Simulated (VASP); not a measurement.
# GaN in VASP: single point with r2SCAN

Aim: the single point of GaN with r2SCAN.

Program: VASP 6.6.1. These are calculated values, not measurements. Logs are shortened: lines on timing, memory, paths and dates and some standing lists are left out, and cuts for length are marked.

## (1) The cell of the first run

The typed cell holds 8 atoms: a = 3.180 Å, b = 3.180 Å, c = 10.965 Å, α = 73.14°, β = 73.14°, γ = 60.00°.

## (2) Single point, r2SCAN

POSCAR

```
GaN
1.0
   -3.1799996605      0.0000000000      0.0000000000
   -1.5899998302     -2.7539604900      0.0000000000
   -3.1801586605     -1.8360654587     10.3320000000
Ga N
4 4
Direct
   -0.2708635417     -0.2708635417      0.9062500000
    0.0624864583      0.0624864583      0.4062500000
    0.5624947917      0.5624947917      0.1562500000
    0.2291447917      0.2291447917      0.6562500000
    0.2708302083      0.2708302083      0.0937500000
   -0.0625197917     -0.0625197917      0.5937500000
    0.4374885417      0.4374885417      0.3437500000
    0.1041385417      0.1041385417      0.8437500000
```

INCAR.step1

```
  PREC = Accurate
  ENCUT = 520
  ISMEAR = 0
  SIGMA = 0.05
  LREAL = False
  LASPH = True
  NELM = 100
  NBANDS = 46
  GGA = PE
  ALGO = Normal
  EDIFF = 1E-4
  LWAVE = True
  LCHARG = False
```

INCAR.step2

```
  PREC = Accurate
  ENCUT = 520
  EDIFF = 1E-6
  ISMEAR = 0
  SIGMA = 0.05
  LREAL = False
  LASPH = True
  NELM = 100
  ALGO = Normal
  ISIF = 2
  LWAVE = False
  LCHARG = False
  METAGGA = R2SCAN
  LMIXTAU = True
  NBANDS = 46
  ISTART = 1
```

KPOINTS

```
Automatic mesh
0
Gamma
  10 10 3
```

Potentials or basis: VASP PAW PBE potentials, release 64 (Ga_d, N).

On the command line:

```
$ cat potpaw_PBE.64/Ga_d/POTCAR potpaw_PBE.64/N/POTCAR > POTCAR
$ cp INCAR.step1 INCAR
$ mpirun -np 1 vasp_std > vasp.out
$ cp INCAR.step2 INCAR
$ mpirun -np 1 vasp_std > vasp.out
```

OUTCAR:

```text
PREC = Accurate
   ENCUT = 520
   EDIFF = 1E-6
   ISMEAR = 0
   LREAL = False
   LASPH = True
   NELM = 100
   ISIF = 2
   METAGGA = R2SCAN
   ISTART = 1

 ion  position               nearest neighbor table
   1  0.729  0.729  0.906-   8 1.95   8 1.95   8 1.95   3 2.58
   2  0.062  0.062  0.406-   6 1.94   7 1.95   7 1.95   7 1.95
   3  0.562  0.562  0.156-   7 1.94   5 1.95   5 1.95   5 1.95   1 2.58
   4  0.229  0.229  0.656-   8 1.94   6 1.95   6 1.95   6 1.95
   5  0.271  0.271  0.094-   3 1.95   3 1.95   3 1.95
   6  0.937  0.937  0.594-   2 1.94   4 1.95   4 1.95   4 1.95
   7  0.437  0.437  0.344-   3 1.94   2 1.95   2 1.95   2 1.95
   8  0.104  0.104  0.844-   4 1.94   1 1.95   1 1.95   1 1.95

  LATTYP: Found a base centered monoclinic cell.
 ALAT       =     5.5079209800
 B/A-ratio  =     0.5773502692
 C/A-ratio  =     1.9052241984
 COS(beta)  =    -0.1749400413

  Lattice vectors:

 A1 = (  -3.1799996605,   0.0000000000,   0.0000000000)
 A2 = (  -1.5899998302,  -2.7539604900,   0.0000000000)
 A3 = (   1.5898408302,   0.9178950313,  10.3320000000)

Analysis of symmetry for initial positions (statically):
=====================================================================
 Subroutine PRICEL returns:
 Original cell was already a primitive cell.

 Routine SETGRP: Setting up the symmetry group for a
 base centered monoclinic supercell.

 Subroutine GETGRP returns: Found  2 space group operations
 (whereof  2 operations were pure point group operations)
 out of a pool of  4 trial point group operations.

The static configuration has the point symmetry C_1h.

Analysis of symmetry for dynamics (positions and initial velocities):
=====================================================================
 Subroutine PRICEL returns:
 Original cell was already a primitive cell.

 Routine SETGRP: Setting up the symmetry group for a
 base centered monoclinic supercell.

 Subroutine GETGRP returns: Found  2 space group operations
 (whereof  2 operations were pure point group operations)
 out of a pool of  4 trial point group operations.

The dynamic configuration has the point symmetry C_1h.

 Subroutine INISYM returns: Found  2 space group operations
 (whereof  2 operations are pure point group operations),
 and found     1 'primitive' translations

----------------------------------------------------------------------------------------

                                     Primitive cell

  volume of cell :      90.4835

  direct lattice vectors                    reciprocal lattice vectors
    -3.179999661  0.000000000  0.000000000    -0.314465442  0.181556708 -0.064527681
    -1.589999830 -2.753960490  0.000000000     0.000000000 -0.363113416 -0.064527681
    -3.180158661 -1.836065459 10.332000000     0.000000000  0.000000000  0.096786682

  length of vectors
     3.179999661  3.179999660 10.965161626     0.368802351  0.368802351  0.096786682

  position of ions in fractional coordinates (direct lattice)
     0.729136458  0.729136458  0.906250000
     0.062486458  0.062486458  0.406250000
     0.562494792  0.562494792  0.156250000
     0.229144792  0.229144792  0.656250000
     0.270830208  0.270830208  0.093750000
     0.937480208  0.937480208  0.593750000
     0.437488542  0.437488542  0.343750000
     0.104138542  0.104138542  0.843750000

  ion indices of the primitive-cell ions
   primitive index   ion index
                 1           1
                 2           2
                 3           3
                 4           4
                 5           5
                 6           6
                 7           7
                 8           8

----------------------------------------------------------------------------------------

 KPOINTS: Automatic mesh

Automatic generation of k-mesh.
 Grid dimensions read from file:
 generate k-points for:   10   10    3

 Generating k-lattice:

  Cartesian coordinates                     Fractional coordinates (reciprocal lattice)
    -0.031446544  0.018155671 -0.006452768     0.100000000 -0.000000000 -0.000000000
     0.000000000 -0.036311342 -0.006452768     0.000000000  0.100000000  0.000000000
     0.000000000  0.000000000  0.032262227     0.000000000  0.000000000  0.333333333

  Length of vectors
     0.036880235  0.036880235  0.032262227

  Shift w.r.t. Gamma in fractional coordinates (k-lattice)
     0.000000000  0.000000000  0.000000000

 -----------------------------------------------------------------------------
|                                                                             |
|           W    W    AA    RRRRR   N    N  II  N    N   GGGG   !!!           |
|           W    W   A  A   R    R  NN   N  II  NN   N  G    G  !!!           |
|           W    W  A    A  R    R  N N  N  II  N N  N  G       !!!           |
|           W WW W  AAAAAA  RRRRR   N  N N  II  N  N N  G  GGG   !            |
|           WW  WW  A    A  R   R   N   NN  II  N   NN  G    G                |
|           W    W  A    A  R    R  N    N  II  N    N   GGGG   !!!           |
|                                                                             |
|     Your reciprocal lattice and k-lattice belong to different lattice       |
|     classes:                                                                |
|                                                                             |
|        The reciprocal lattice is rhombohedral (trigonal),                   |
|        whereas your k-lattice is base-centered monoclinic.                  |
|                                                                             |
|     Results are often still useful ...                                      |
|                                                                             |
 -----------------------------------------------------------------------------

 WARNING: IBZKPT: internal override: KBLOWUP is changed to .FALSE.
      ... skipping the blow-up phase ...

 Subroutine IBZKPT returns following result:
 ===========================================

 Found     86 irreducible k-points:

 Following reciprocal coordinates:
            Coordinates               Weight
  0.000000  0.000000  0.000000      1.000000
  0.100000 -0.000000  0.000000      4.000000
  0.200000 -0.000000  0.000000      4.000000
  0.300000 -0.000000 -0.000000      4.000000
  0.400000 -0.000000 -0.000000      4.000000
  0.500000 -0.000000 -0.000000      2.000000
[... 16 lines left out ...]
  0.300000  0.300000 -0.000000      2.000000
  0.400000  0.300000 -0.000000      4.000000
 [... further k-points ...]
   k-points           NKPTS =     86   k-points in BZ     NKDIM =     86   number of bands    NBANDS=     46
   number of dos      NEDOS =    301   number of ions     NIONS =      8
   total plane-waves  NPLWV =  48384
   dimension x,y,z NGX =    24 NGY =   24 NGZ =   84
   dimension x,y,z NGXF=    48 NGYF=   48 NGZF=  168
   ions per type =               4   4
   NGX,Y,Z   is equivalent  to a cutoff of  12.55, 12.55, 12.74 a.u.
   NGXF,Y,Z  is equivalent  to a cutoff of  25.09, 25.09, 25.47 a.u.
 SYSTEM =  unknown system
   PREC   = accura    normal or accurate (medium, high low for compatibility)
   ISTART =      1    job   : 0-new  1-cont  2-samecut
   ICHARG =      0    charge: 1-file 2-atom 10-const
   ISPIN  =      1    spin polarized calculation?
   LNONCOLLINEAR =      F non collinear calculations
   LSORBIT =      F    spin-orbit coupling
   LASPH  =      T    aspherical Exc in radial PAW
   ENCUT  =  520.0 eV  38.22 Ry    6.18 a.u.   5.91  5.91 20.39*2*pi/ulx,y,z
   NELM   =    100;   NELMIN=  2; NELMDL=  0     # of ELM steps
   EDIFF  = 0.1E-05   stopping-criterion for ELM
   LREAL  =      F    real-space projection
   EDIFFG = 0.1E-04   stopping-criterion for IOM
   NSW    =      0    number of steps for IOM
   IBRION =     -1    ionic relax: 0-MD 1-quasi-New 2-CG
   NFREE  =      0    steps in history (QN), initial steepest desc. (CG)
   ISIF   =      2    stress and relaxation
   ISYM   =      2    0-nonsym 1-usesym 2-fastsym
   POTIM  = 0.5000    time-step for ionic-motion
   TEBEG  =    0.0;   TEEND  =   0.0 temperature during run
   PSTRESS=    0.0 pullay stress
   NELECT =      72.0000    total number of electrons
   NUPDOWN=      -1.0000    fix difference up-down
   EMIN   =  10.00;   EMAX   =-10.00  energy-range for DOS
   EFERMI =   0.00;   METHOD = LEGACY
   ISMEAR =     0;   SIGMA  =   0.05  broadening in eV -4-tet -1-fermi 0-gaus
   EFERMI_NEDOS =   21; number of points for ismear=-14 and -15
   IALGO  =     38    algorithm
   IMIX   =      4    mixing-type and parameters
     AMIX     =   0.40;   BMIX     =  1.00
     AMIX_MAG =   1.60;   BMIX_MAG =  1.00
  volume/ion in A,a.u.               =      11.31        76.33
  Fermi-wavevector in a.u.,A,eV,Ry     =   1.517036  2.866783 31.312431  2.301399
  Thomas-Fermi vector in A             =   2.626346
   LORBIT       =      0    0 simple, 1 ext, 2 COOP (PROOUT), +10 PAW based schemes
   METAGGA = R2SCAN    functional components
   LHFCALC =     F    Hartree Fock is set to
   AEXX    =    0.0000 exact exchange contribution
   IVDW    =     0    specifies the selected vdW correction
   LEPSILON=     F    determine dielectric tensor
   LRPA    =     F    only Hartree local field effects (RPA)
 non-spin polarized calculation
 Gauss-broadening in eV      SIGMA  =   0.05
  energy-cutoff  :      520.00
  volume of cell :       90.48
 maximum number of plane-waves:      2457
   NGX = 11   NGY = 11   NGZ = 41

 number of electron      72.0000033 magnetization

 Free energy of the ion-electron system (eV)
  ---------------------------------------------------
  ext. energy  EPLUGINS =         0.00000000
  ---------------------------------------------------
  free energy    TOTEN  =       -86.15704357 eV

  energy without entropy =      -86.15704357  energy(sigma->0) =      -86.15704357

 E-fermi :   5.5713     XC(G=0): -12.7388

 val. band max:        5.3458402012   @ k =   0.0000   0.0000   0.0000
 cond. band min:       7.0362734357   @ k =   0.0000   0.0000   0.0000
 fundamental gap:      1.6904332345
 Fermi energy:         5.5712561298

 k-point     1 :       0.0000    0.0000    0.0000
  band No.  band energies     occupation
      1     -11.7261      2.00000
      2     -11.1952      2.00000
      3     -10.9376      2.00000
      4     -10.3533      2.00000
      5      -9.2509      2.00000
      6      -9.2507      2.00000
[... 38 lines left out ...]
     45      15.3685      0.00000
     46      16.2830      0.00000

 k-point     2 :       0.1000   -0.0000    0.0000
  band No.  band energies     occupation
      1     -11.6291      2.00000
      2     -11.1407      2.00000
      3     -10.8704      2.00000
      4     -10.3197      2.00000
      5      -9.2807      2.00000
      6      -9.2397      2.00000
[... 38 lines left out ...]
     45      15.6851      0.00000
     46      15.8531      0.00000

 k-point     3 :       0.2000   -0.0000    0.0000
  band No.  band energies     occupation
      1     -11.3835      2.00000
      2     -10.9969      2.00000
      3     -10.7187      2.00000
      4     -10.2322      2.00000
      5      -9.2879      2.00000
      6      -9.2174      2.00000
[... 38 lines left out ...]
     45      15.1175      0.00000
     46      16.1251      0.00000

 k-point     4 :       0.3000   -0.0000   -0.0000
  band No.  band energies     occupation
      1     -11.1225      2.00000
      2     -10.8248      2.00000
      3     -10.5700      2.00000
      4     -10.1223      2.00000
      5      -9.2711      2.00000
      6      -9.2030      2.00000
[... 920 lines left out ...]
     45      14.4801      0.00000
     46      15.2957      0.00000

 k-point    23 :       0.3000    0.3000   -0.0000
  band No.  band energies     occupation
      1     -11.1166      2.00000
      2     -10.8319      2.00000
      3     -10.5702      2.00000
      4     -10.1223      2.00000
      5      -9.2717      2.00000
      6      -9.2032      2.00000
[... 38 lines left out ...]
     45      15.2463      0.00000
     46      15.9881      0.00000

 k-point    24 :       0.4000    0.3000   -0.0000
  band No.  band energies     occupation
      1     -11.0101      2.00000
      2     -10.7324      2.00000
      3     -10.5013      2.00000
      4     -10.0650      2.00000
      5      -9.2585      2.00000
      6      -9.1971      2.00000
[... 38 lines left out ...]
     45      15.1481      0.00000
     46      15.7645      0.00000

 [... further k-points ...]
[... 5 lines left out ...]
  --------------------------------------------------------------------------------------
  -------------------------------------------------------------------------------------
  Total       -1.2681867     -1.2761973      3.2980985      0.0069374      0.0005482      0.0009466
  in kB      -22.4555958    -22.5974393     58.3989492      0.1228400      0.0097064      0.0167613
  external PRESSURE =       4.4486380 kB  Pullay stress =       0.0000000 kB

 VOLUME and BASIS-vectors are now :
 -----------------------------------------------------------------------------
  energy-cutoff  :      520.00
  volume of cell :       90.48
      direct lattice vectors                 reciprocal lattice vectors
    -3.179999661  0.000000000  0.000000000    -0.314465442  0.181556708 -0.064527681
    -1.589999830 -2.753960490  0.000000000     0.000000000 -0.363113416 -0.064527681
    -3.180158661 -1.836065459 10.332000000     0.000000000  0.000000000  0.096786682

 POSITION                                       TOTAL-FORCE (eV/Angst)
 -----------------------------------------------------------------------------------
     -6.36000     -3.67195      9.36338        -0.002369     -0.001368     -0.403791
     -1.59000     -0.91799      4.19738        -0.005953     -0.003437     -0.415019
     -3.18000     -1.83597      1.61438         0.007272      0.004199      0.748000
     -3.18000     -1.83597      6.78038         0.007535      0.004350     -0.397373
     -1.59000     -0.91799      0.96863        -0.002232     -0.001289     -0.715432
     -6.36000     -3.67195      6.13463        -0.001939     -0.001119      0.355633
     -3.18000     -1.83597      3.55163        -0.001088     -0.000628      0.437372
     -3.18000     -1.83597      8.71762        -0.001227     -0.000708      0.390610
 -----------------------------------------------------------------------------------
    total drift:                                0.014995      0.008657      0.043957

  FREE ENERGIE OF THE ION-ELECTRON SYSTEM (eV)
  ---------------------------------------------------
  free  energy   TOTEN  =       -86.1570435742 eV

  energy  without entropy=      -86.1570435742  energy(sigma->0) =      -86.15704357
```

It took 24 min on 1 thread of Intel Xeon 8259CL, shared host; peak memory 0.4 GiB.

What came out:

```yaml
Free_energy: -86.1570 eV
Pressure: 0.4 GPa
Largest_force: 0.748 eV/Å
Band_gap_on_the_k_mesh: 1.69 eV
```

Forces in eV/Å, atoms in the order of the input:
```
Ga  -0.002 -0.001 -0.404
Ga  -0.006 -0.003 -0.415
Ga   0.007  0.004  0.748
Ga   0.008  0.004 -0.397
N   -0.002 -0.001 -0.715
N   -0.002 -0.001  0.356
N   -0.001 -0.001  0.437
N   -0.001 -0.001  0.391
```

Caveat: the PAW data sets were made with another functional, which shifts forces and pressure a little.
